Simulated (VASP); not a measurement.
A run of VASP 6.6.1 is set up as follows.

Contents of INCAR:

```
PREC = Accurate
ENCUT = 520
EDIFF = 1E-6
ISMEAR = -1
SIGMA = 0.05
LREAL = False
LASPH = True
NELM = 60
ALGO = Normal
ISIF = 2
LWAVE = False
LCHARG = True
GGA = PE
LELF = True
LVHAR = True
NBANDS = 20
```

The input KPOINTS:

```
Automatic mesh
0
Gamma
  17 17 9
```

Contents of POSCAR:

```
Mn
1.0
    2.4816091129      0.0000000000      0.0000000000
   -1.2408045565      2.1491365340      0.0000000000
    0.0000000000      0.0000000000      4.0147266012
Mn
2
Direct
    0.3333333333      0.6666666667      0.2500000000
    0.6666666667      0.3333333333      0.7500000000
```

Potentials or basis: VASP PAW PBE potentials, release 64 (Mn_pv).

Run with:

```bash
$ cat potpaw_PBE.64/Mn_pv/POTCAR > POTCAR
$ mpirun -np 1 vasp_std > vasp.out
```

(1) Predict the band gap on the k mesh.

(2) What does it give for the pressure?

Results:

(1) zero (bands 13 and 14 overlap by 1.96 eV).

(2) -0.1 GPa.

Caveat: the run has no spin polarisation.

Cost: the PBE single point behind this (2 atoms in its input) took 37 s of wall time on one MPI rank of AMD EPYC 7R13 (Zen 3). The host was shared, so the time is rough.
